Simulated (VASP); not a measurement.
A run of VASP 6.6.1 is set up as follows.

INCAR

```
  PREC = Accurate
  ENCUT = 500
  EDIFF = 1E-6
  ISMEAR = 0
  SIGMA = 0.2
  LREAL = F
  LASPH = T
  NELM = 200
  ALGO = Normal
  ISIF = 2
  LWAVE = F
  LCHARG = T
  GGA = PE
  LELF = T
  LVHAR = T
  NBANDS = 30
  GGA_COMPAT = F
  LMAXMIX = 6
```

File KPOINTS:

```
Automatic mesh
0
Gamma
  2 2 6
```

File POSCAR:

```
Er4Br
1.0
    7.6661681207      0.0000000000      0.0000000000
    0.0000000000      7.6661681207      0.0000000000
    0.0000000000      0.0000000000      3.1214359635
Er Br
4 1
Direct
    0.2070928667      0.5000000000      0.5000000000
    0.7929071333      0.5000000000      0.5000000000
    0.5000000000      0.2070928667      0.5000000000
    0.5000000000      0.7929071333      0.5000000000
    0.0000000000      0.0000000000      0.5000000000
```

Potentials or basis: VASP PAW PBE potentials, release 64 (Er_3, Br), 4f in core.

Launch:

```sh
$ cat potpaw_PBE.64/Er_3/POTCAR potpaw_PBE.64/Br/POTCAR > POTCAR
$ mpirun -np 1 vasp_std > vasp.out
```

Problem. What does it give for the band gap on the k mesh?

Solution. Zero (an odd number of electrons rules out a gap without spin polarisation).

Problem. Estimate the pressure.

Solution. 0.3 GPa.

Stress tensor (GPa, compression positive):
```
0.11 0.00 0.00
0.00 0.11 0.00
0.00 0.00 0.56
```

Caveat: the k points lie up to 0.41 Å⁻¹ apart, too coarse for converged energies and pressures of a metal; spin-orbit coupling is left out, which moves the levels of the heavy elements; the 4f electrons are frozen in the core, so they carry no moment and show no levels; an odd number of electrons without spin polarisation forces a metal; a magnetic or distorted state may lie lower; the run has no spin polarisation. Spin polarisation is off, so any magnetic state and its effect on volume and gap are missing.

Timing: the PBE single point behind this (5 atoms in its input) took 56 s of wall time on one MPI rank of Intel Xeon 6975P-C (Granite Rapids). The host was shared, so the time is rough.
